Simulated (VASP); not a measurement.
P, 4 atoms in the cell. The cell holds a slab with vacuum, 4 atoms: a = 3.448 Å, b = 36.600 Å, c = 4.632 Å, α = 90.00°, β = 90.00°, γ = 90.00°.  This cell differs from its parent crystal: strain +0.050 along x and y, +0.000 along z.

| Item | Value |
| --- | --- |
| Program | VASP 6.6.1 |
| Task | single point |
| Functional | r2SCAN |
| Potentials or basis | VASP PAW PBE potentials, release 64 (P) |
| Cutoff | 520 eV |
| k mesh | 8 × 1 × 6 |
| Occupations | gaussian, width 0.05 eV |
| Spin | no spin polarisation |
| Dipole correction | no |
| Further INCAR settings | ALGO = Normal; EDIFF = 1e-06; NBANDS = 18 |

Potentials or basis: VASP PAW PBE potentials, release 64 (P).

Command:

```sh
$ cat potpaw_PBE.64/P/POTCAR > POTCAR
$ cp INCAR.step1 INCAR
$ mpirun -np 1 vasp_std > vasp.out
$ cp INCAR.step2 INCAR
$ mpirun -np 1 vasp_std > vasp.out
```

Hardware: 1 thread of Intel(R) Xeon(R) 6975P-C (Granite Rapids) (shared host).

Task: Estimate the wall time of this run.

Result: It took 13 min on 1 thread of Intel(R) Xeon(R) 6975P-C (Granite Rapids), on a shared host, peak memory 0.75 GiB. Counts: k points 20.
